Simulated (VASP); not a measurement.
# HfMoC2 (P1) in VASP: further runs

The runs below take HfMoC2 through single point, with PBE.

Program: VASP 6.6.1. These are calculated values, not measurements. Logs are shortened: lines on timing, memory, paths and dates and some standing lists are left out, and cuts for length are marked.

## 1. The cell of the first run

The typed cell holds 4 atoms: a = 3.262 Å, b = 3.249 Å, c = 4.497 Å, α = 90.41°, β = 88.16°, γ = 91.41°.

## 2. Single point, PBE

INCAR

```
PREC = Accurate
ENCUT = 520
EDIFF = 1E-6
ISMEAR = -1
SIGMA = 0.1
LREAL = False
LASPH = True
NELM = 60
ALGO = Normal
ISIF = 2
LWAVE = False
LCHARG = False
GGA = PE
NBANDS = 24
```

KPOINTS

```
regular mesh
0
Gamma
  5 5 4
```

POSCAR

```
HfMoC2
1.0
    3.2615458997     -0.0400230717      0.0517035391
   -0.0400230717      3.2491666009     -0.0112711519
    0.0726684806     -0.0158335225      4.4968801196
Hf Mo C
1 1 2
Direct
    0.0187300000      0.9801900000      0.9896300000
    0.5213800000      0.4956300000      0.5022600000
    0.9961900000      0.0183800000      0.4696800000
    0.4756000000      0.5198300000      0.0385700000
```

Potentials or basis: VASP PAW PBE potentials, release 64 (Hf_pv, Mo_sv, C).

Command:

```sh
cat potpaw_PBE.64/Hf_pv/POTCAR potpaw_PBE.64/Mo_sv/POTCAR potpaw_PBE.64/C/POTCAR > POTCAR
mpirun -np 1 vasp_std > vasp.out
```

OUTCAR:

```text
PREC = Accurate
   ENCUT = 520
   EDIFF = 1E-6
   ISMEAR = -1
   LREAL = False
   LASPH = True
   NELM = 60
   ISIF = 2
   GGA = PE

 ion  position               nearest neighbor table
   1  0.019  0.980  0.990-   4 2.15   3 2.16   4 2.29   4 2.30   3 2.35   4 2.53   2 3.13   2 3.16
                             2 3.16   2 3.18   2 3.25   2 3.26   2 3.30   2 3.30
   2  0.521  0.496  0.502-   4 2.10   3 2.22   3 2.27   3 2.29   4 2.41   3 2.45   1 3.13   1 3.16
                             1 3.16   1 3.18   1 3.25   1 3.26   1 3.30   1 3.30
   3  0.996  0.018  0.470-   1 2.16   2 2.22   2 2.27   2 2.29   1 2.35   2 2.45
   4  0.476  0.520  0.039-   2 2.10   1 2.15   1 2.29   1 2.30   2 2.41   1 2.53

  LATTYP: Found a triclinic cell.
 ALAT       =     3.2622012136
 B/A-ratio  =     1.3786688222
 C/A-ratio  =     0.9960859027
 COS(alpha) =     0.0071874215
 COS(beta)  =     0.0246371702
 COS(gamma) =     0.0320446042

  Lattice vectors:

 A1 = (   3.2615458997,  -0.0400230717,   0.0517035391)
 A2 = (   0.0726684806,  -0.0158335225,   4.4968801196)
 A3 = (   0.0400230717,  -3.2491666009,   0.0112711519)

Analysis of symmetry for initial positions (statically):
=====================================================================
 Subroutine PRICEL returns:
 Original cell was already a primitive cell.

 Routine SETGRP: Setting up the symmetry group for a
 triclinic supercell.

 Subroutine GETGRP returns: Found  1 space group operations
 (whereof  1 operations were pure point group operations)
 out of a pool of  2 trial point group operations.

The static configuration has the point symmetry C_1 .

Analysis of symmetry for dynamics (positions and initial velocities):
=====================================================================
 Subroutine PRICEL returns:
 Original cell was already a primitive cell.

 Routine SETGRP: Setting up the symmetry group for a
 triclinic supercell.

 Subroutine GETGRP returns: Found  1 space group operations
 (whereof  1 operations were pure point group operations)
 out of a pool of  2 trial point group operations.

The dynamic configuration has the point symmetry C_1 .

 Subroutine INISYM returns: Found  1 space group operations
 (whereof  1 operations are pure point group operations),
 and found     1 'primitive' translations

----------------------------------------------------------------------------------------

                                     Primitive cell

  volume of cell :      47.6349

  direct lattice vectors                    reciprocal lattice vectors
     3.261545900 -0.040023072  0.051703539     0.306727593  0.003761107 -0.004943400
    -0.040023072  3.249166601 -0.011271152     0.003761115  0.307821108  0.001023060
     0.072668481 -0.015833522  4.496880120    -0.003517219  0.000728291  0.222435799

  length of vectors
     3.262201214  3.249432641  4.497495105     0.306790481  0.307845785  0.222464797

  position of ions in fractional coordinates (direct lattice)
     0.018730000  0.980190000  0.989630000
     0.521380000  0.495630000  0.502260000
     0.996190000  0.018380000  0.469680000
     0.475600000  0.519830000  0.038570000

  ion indices of the primitive-cell ions
   primitive index   ion index
                 1           1
                 2           2
                 3           3
                 4           4

----------------------------------------------------------------------------------------

 KPOINTS: regular mesh

Automatic generation of k-mesh.
 Grid dimensions read from file:
 generate k-points for:    5    5    4

 Generating k-lattice:

  Cartesian coordinates                     Fractional coordinates (reciprocal lattice)
     0.061345519  0.000752221 -0.000988680     0.200000000  0.000000000  0.000000000
     0.000752223  0.061564222  0.000204612    -0.000000000  0.200000000  0.000000000
    -0.000879305  0.000182073  0.055608950     0.000000000  0.000000000  0.250000000

  Length of vectors
     0.061358096  0.061569157  0.055616199

  Shift w.r.t. Gamma in fractional coordinates (k-lattice)
     0.000000000  0.000000000  0.000000000

 Subroutine IBZKPT returns following result:
 ===========================================

 Found     51 irreducible k-points:

 Following reciprocal coordinates:
            Coordinates               Weight
  0.000000  0.000000  0.000000      1.000000
  0.200000  0.000000 -0.000000      2.000000
  0.400000  0.000000  0.000000      2.000000
 -0.000000  0.200000  0.000000      2.000000
  0.200000  0.200000 -0.000000      2.000000
  0.400000  0.200000 -0.000000      2.000000
[... 16 lines left out ...]
 -0.200000  0.200000  0.250000      2.000000
  0.000000  0.400000  0.250000      2.000000
 [... further k-points ...]
   k-points           NKPTS =     51   k-points in BZ     NKDIM =     51   number of bands    NBANDS=     24
   number of dos      NEDOS =    301   number of ions     NIONS =      4
   total plane-waves  NPLWV =  20736
   dimension x,y,z NGX =    24 NGY =   24 NGZ =   36
   dimension x,y,z NGXF=    48 NGYF=   48 NGZF=   72
   ions per type =               1   1   2
   NGX,Y,Z   is equivalent  to a cutoff of  12.23, 12.28, 13.31 a.u.
   NGXF,Y,Z  is equivalent  to a cutoff of  24.46, 24.56, 26.61 a.u.
 SYSTEM =  unknown system
   PREC   = accura    normal or accurate (medium, high low for compatibility)
   ISTART =      0    job   : 0-new  1-cont  2-samecut
   ICHARG =      2    charge: 1-file 2-atom 10-const
   ISPIN  =      1    spin polarized calculation?
   LNONCOLLINEAR =      F non collinear calculations
   LSORBIT =      F    spin-orbit coupling
   LASPH  =      T    aspherical Exc in radial PAW
   ENCUT  =  520.0 eV  38.22 Ry    6.18 a.u.   6.07  6.04  8.36*2*pi/ulx,y,z
   NELM   =     60;   NELMIN=  2; NELMDL= -5     # of ELM steps
   EDIFF  = 0.1E-05   stopping-criterion for ELM
   LREAL  =      F    real-space projection
   EDIFFG = 0.1E-04   stopping-criterion for IOM
   NSW    =      0    number of steps for IOM
   IBRION =     -1    ionic relax: 0-MD 1-quasi-New 2-CG
   NFREE  =      0    steps in history (QN), initial steepest desc. (CG)
   ISIF   =      2    stress and relaxation
   ISYM   =      2    0-nonsym 1-usesym 2-fastsym
   POTIM  = 0.5000    time-step for ionic-motion
   TEBEG  =    0.0;   TEEND  =   0.0 temperature during run
   PSTRESS=    0.0 pullay stress
   NELECT =      32.0000    total number of electrons
   NUPDOWN=      -1.0000    fix difference up-down
   EMIN   =  10.00;   EMAX   =-10.00  energy-range for DOS
   EFERMI =   0.00;   METHOD = LEGACY
   ISMEAR =    -1;   SIGMA  =   0.10  broadening in eV -4-tet -1-fermi 0-gaus
   EFERMI_NEDOS =   21; number of points for ismear=-14 and -15
   IALGO  =     38    algorithm
   IMIX   =      4    mixing-type and parameters
     AMIX     =   0.40;   BMIX     =  1.00
     AMIX_MAG =   1.60;   BMIX_MAG =  1.00
  volume/ion in A,a.u.               =      11.91        80.36
  Fermi-wavevector in a.u.,A,eV,Ry     =   1.433782  2.709455 27.969914  2.055731
  Thomas-Fermi vector in A             =   2.553262
   LORBIT       =      0    0 simple, 1 ext, 2 COOP (PROOUT), +10 PAW based schemes
   GGA     = PE    functional components
   LHFCALC =     F    Hartree Fock is set to
   AEXX    =    0.0000 exact exchange contribution
   IVDW    =     0    specifies the selected vdW correction
   LEPSILON=     F    determine dielectric tensor
   LRPA    =     F    only Hartree local field effects (RPA)
 non-spin polarized calculation
  energy-cutoff  :      520.00
  volume of cell :       47.63
 maximum number of plane-waves:      1298
   NGX = 13   NGY = 13   NGZ = 17

 number of electron      32.0000004 magnetization

 Free energy of the ion-electron system (eV)
  ---------------------------------------------------
  ext. energy  EPLUGINS =         0.00000000
  ---------------------------------------------------
  free energy    TOTEN  =       -40.20186117 eV

  energy without entropy =      -40.14369174  energy(sigma->0) =      -40.17277645

 E-fermi :   8.9001     XC(G=0): -12.6773

 val. band max:        8.7945868662   @ k =   0.4000  -0.4000   0.2500
 cond. band min:       8.9011332317   @ k =  -0.0000  -0.2000   0.2500
 fundamental gap:      0.1065463654
 Fermi energy:         8.9001006910

 k-point     1 :       0.0000    0.0000    0.0000
  band No.  band energies     occupation
      1     -53.1285      2.00000
      2     -27.1528      2.00000
      3     -27.1454      2.00000
      4     -27.1399      2.00000
      5     -21.5386      2.00000
      6     -21.3144      2.00000
[... 16 lines left out ...]
     23      13.2867      0.00000
     24      13.4327      0.00000

 k-point     2 :       0.2000    0.0000   -0.0000
  band No.  band energies     occupation
      1     -53.1240      2.00000
      2     -27.2107      2.00000
      3     -27.1413      2.00000
      4     -27.1362      2.00000
      5     -21.5316      2.00000
      6     -21.4498      2.00000
[... 16 lines left out ...]
     23      13.3595      0.00000
     24      15.6007      0.00000

 k-point     3 :       0.4000    0.0000    0.0000
  band No.  band energies     occupation
      1     -53.1167      2.00000
      2     -27.3185      2.00000
      3     -27.1273      2.00000
      4     -27.1214      2.00000
      5     -21.6744      2.00000
      6     -21.5191      2.00000
[... 16 lines left out ...]
     23      14.7933      0.00000
     24      15.6818      0.00000

 k-point     4 :      -0.0000    0.2000    0.0000
  band No.  band energies     occupation
      1     -53.1237      2.00000
      2     -27.2188      2.00000
      3     -27.1396      2.00000
      4     -27.1317      2.00000
      5     -21.5309      2.00000
      6     -21.4465      2.00000
[... 16 lines left out ...]
     23      13.4249      0.00000
     24      15.6206      0.00000

 k-point     5 :       0.2000    0.2000   -0.0000
  band No.  band energies     occupation
      1     -53.1192      2.00000
      2     -27.2130      2.00000
      3     -27.1980      2.00000
      4     -27.1297      2.00000
      5     -21.5219      2.00000
      6     -21.4444      2.00000
[... 16 lines left out ...]
     23      13.3817      0.00000
     24      15.1917      0.00000

 k-point     6 :       0.4000    0.2000   -0.0000
  band No.  band energies     occupation
      1     -53.1119      2.00000
      2     -27.3092      2.00000
      3     -27.1949      2.00000
      4     -27.1165      2.00000
      5     -21.6480      2.00000
      6     -21.5057      2.00000
[... 16 lines left out ...]
     23      13.7617      0.00000
     24      15.7721      0.00000
[... 379 lines left out ...]
 k-point    21 :       0.4000    0.2000    0.2500
  band No.  band energies     occupation
      1     -53.1119      2.00000
      2     -27.3107      2.00000
      3     -27.1943      2.00000
      4     -27.1217      2.00000
      5     -21.6424      2.00000
      6     -21.5092      2.00000
[... 16 lines left out ...]
     23      14.7441      0.00000
     24      16.5850      0.00000

 k-point    22 :      -0.4000    0.2000    0.2500
  band No.  band energies     occupation
      1     -53.1119      2.00000
      2     -27.3105      2.00000
      3     -27.1937      2.00000
      4     -27.1212      2.00000
      5     -21.6426      2.00000
      6     -21.5101      2.00000
[... 16 lines left out ...]
     23      14.5009      0.00000
     24      16.9171      0.00000

 k-point    23 :      -0.2000    0.2000    0.2500
  band No.  band energies     occupation
      1     -53.1192      2.00000
      2     -27.2145      2.00000
      3     -27.1960      2.00000
      4     -27.1319      2.00000
      5     -21.5336      2.00000
      6     -21.4447      2.00000
[... 16 lines left out ...]
     23      14.0134      0.00000
     24      15.4007      0.00000

 k-point    24 :       0.0000    0.4000    0.2500
  band No.  band energies     occupation
      1     -53.1160      2.00000
      2     -27.3337      2.00000
      3     -27.1295      2.00000
      4     -27.1174      2.00000
      5     -21.6690      2.00000
      6     -21.5196      2.00000
[... 16 lines left out ...]
     23      15.0895      0.00000
     24      16.3534      0.00000

 [... further k-points ...]
[... 5 lines left out ...]
  --------------------------------------------------------------------------------------
  -------------------------------------------------------------------------------------
  Total       -3.4279441     -3.2121447      0.2769620      0.0871314      0.1412721     -1.2950912
  in kB     -115.2973112   -108.0389980      9.3154867      2.9306228      4.7516203    -43.5597913
  external PRESSURE =     -71.3402741 kB  Pullay stress =       0.0000000 kB

 VOLUME and BASIS-vectors are now :
 -----------------------------------------------------------------------------
  energy-cutoff  :      520.00
  volume of cell :       47.63
      direct lattice vectors                 reciprocal lattice vectors
     3.261545900 -0.040023072  0.051703539     0.306727593  0.003761107 -0.004943400
    -0.040023072  3.249166601 -0.011271152     0.003761115  0.307821108  0.001023060
     0.072668481 -0.015833522  4.496880120    -0.003517219  0.000728291  0.222435799

 POSITION                                       TOTAL-FORCE (eV/Angst)
 -----------------------------------------------------------------------------------
      0.09377      3.16838      4.44017        -0.982241      1.138832     -0.036629
      1.71717      1.58156      2.27997        -0.268273     -0.025704     -0.202091
      3.28251      0.01241      2.16339        -0.085414     -0.151418      2.126052
      1.53319      1.66937      0.19218         1.335928     -0.961710     -1.887332
 -----------------------------------------------------------------------------------
    total drift:                                0.000170     -0.000197      0.000045

  FREE ENERGIE OF THE ION-ELECTRON SYSTEM (eV)
  ---------------------------------------------------
  free  energy   TOTEN  =       -40.2018611697 eV

  energy  without entropy=      -40.1436917369  energy(sigma->0) =      -40.17277645
```

It took 20 s on 1 thread of Intel Xeon 6975P-C (Granite Rapids), shared host; peak memory 0.19 GiB.

What came out:

```
Free energy            : -40.2019 eV
Pressure               : -7.1 GPa
Largest force          : 2.504 eV/Å
Band gap on the k mesh : zero (band 16 reaches 9.62 eV, above the bottom of band 17 at 8.04 eV)
```

Forces on the atoms (eV/Å):
```
Hf  -0.982  1.139 -0.037
Mo  -0.268 -0.026 -0.202
C   -0.085 -0.151  2.126
C    1.336 -0.962 -1.887
```

Caveat: the k points lie up to 0.39 Å⁻¹ apart; spin-orbit coupling is left out, which moves the levels of the heavy elements; forces of over 1 eV/Å act on the atoms, so gaps and moduli don't describe the material at rest.

## 3. Single point, PBE

This run uses another cell than the first one, of 11.97 Å³/atom, 1.005 times its volume.

INCAR

```
ALGO = Normal
EDIFF = 1E-7
ENCUT = 520
GGA = PE
ISIF = 2
ISMEAR = -1
LASPH = True
LCHARG = False
LREAL = False
LWAVE = False
NBANDS = 24
NELM = 80
PREC = Accurate
SIGMA = 0.1
```

KPOINTS

```
k-points
0
Gamma
  5 5 4
```

POSCAR

```
HfMoC2
1.0
    3.2670000000     -0.0400900000      0.0517900000
   -0.0400900000      3.2546000000     -0.0112900000
    0.0727900000     -0.0158600000      4.5044000000
Hf Mo C
1 1 2
Direct
    0.0187300000      0.9801900000      0.9896300000
    0.5213800000      0.4956300000      0.5022600000
    0.9961900000      0.0183800000      0.4696800000
    0.4756000000      0.5198300000      0.0385700000
```

Potentials or basis: VASP PAW PBE potentials, release 64 (Hf_pv, Mo_sv, C).

Command:

```sh
cat potpaw_PBE.64/Hf_pv/POTCAR potpaw_PBE.64/Mo_sv/POTCAR potpaw_PBE.64/C/POTCAR > POTCAR
mpirun -np 1 vasp_std > vasp.out
```

Run time: 21 s. Hardware: 1 thread of Intel Xeon 6975P-C (Granite Rapids), shared host; peak memory 0.19 GiB.

It converged, with:

```
Free energy            : -40.1904 eV
Pressure               : -8.3 GPa
Largest force          : 2.466 eV/Å
Band gap on the k mesh : zero (band 16 reaches 9.56 eV, above the bottom of band 17 at 8.00 eV)
```

Forces on the atoms (eV/Å):
```
Hf  -0.963  1.119 -0.017
Mo  -0.257 -0.032 -0.226
C   -0.095 -0.144  2.105
C    1.315 -0.943 -1.861
```

Stress tensor (GPa, compression positive):
```
-12.64   0.25  -4.34
  0.25 -11.92   0.48
 -4.34   0.48  -0.46
```

Levels at points of the mesh, in eV from the Fermi level:
| k point | band 13 | band 14 | band 15 | band 16 | band 17 | band 18 | band 19 | band 20 |
| --- | --- | --- | --- | --- | --- | --- | --- | --- |
| (0.00, 0.00, 0.00) | -1.93 | -1.22 | -1.00 | -0.81 | -0.50 | 0.15 | 0.70 | 1.13 |
| (0.00, 0.00, 0.50) | -2.73 | -2.51 | -1.64 | -1.52 | -0.85 | -0.18 | 1.51 | 2.36 |

Caveat: the k points lie up to 0.39 Å⁻¹ apart; spin-orbit coupling is left out, which moves the levels of the heavy elements; forces of over 1 eV/Å act on the atoms, so gaps and moduli don't describe the material at rest.
